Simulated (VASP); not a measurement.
Here is a VASP 6.6.1 calculation.

File INCAR:

```
  ALGO = Normal
  EDIFF = 1E-7
  ENCUT = 520
  GGA = PS
  ISIF = 2
  ISMEAR = -1
  ISYM = 0
  LASPH = True
  LCHARG = True
  LELF = True
  LREAL = False
  LVHAR = True
  LWAVE = False
  NBANDS = 21
  NELM = 60
  PREC = Accurate
  SIGMA = 0.1
```

File KPOINTS:

```
k-points
0
Gamma
  12 12 9
```

The input POSCAR:

```
Ge
1.0
   -2.5493483532      2.5527456511      1.4019379241
    2.5527456511     -2.5493483532      1.4019379241
    2.5638447900      2.5638447900     -1.3957157667
Ge
2
Direct
    0.9999377294      0.0000622706      1.0000000000
    0.7500622706      0.2499377294      0.5000000000
```

Potentials or basis: VASP PAW PBE potentials, release 64 (Ge_d).

The run is started by

```sh
$ cat potpaw_PBE.64/Ge_d/POTCAR > POTCAR
$ mpirun -np 1 vasp_std > vasp.out
```

(1) What does it give for the band gap on the k mesh?

(2) What does it give for the pressure?

Answers

(1) zero (bands 14 and 15 overlap by 5.53 eV).

(2) -0.1 GPa.

Caveat: the PAW data sets were made with another functional, which shifts forces and pressure a little.

Cost: the PBEsol single point behind this (2 atoms in its input) took 6.4 min on one MPI rank of Intel Xeon Platinum 8259CL (Skylake/Cascade Lake). The host was shared with other jobs, which can slow a run.
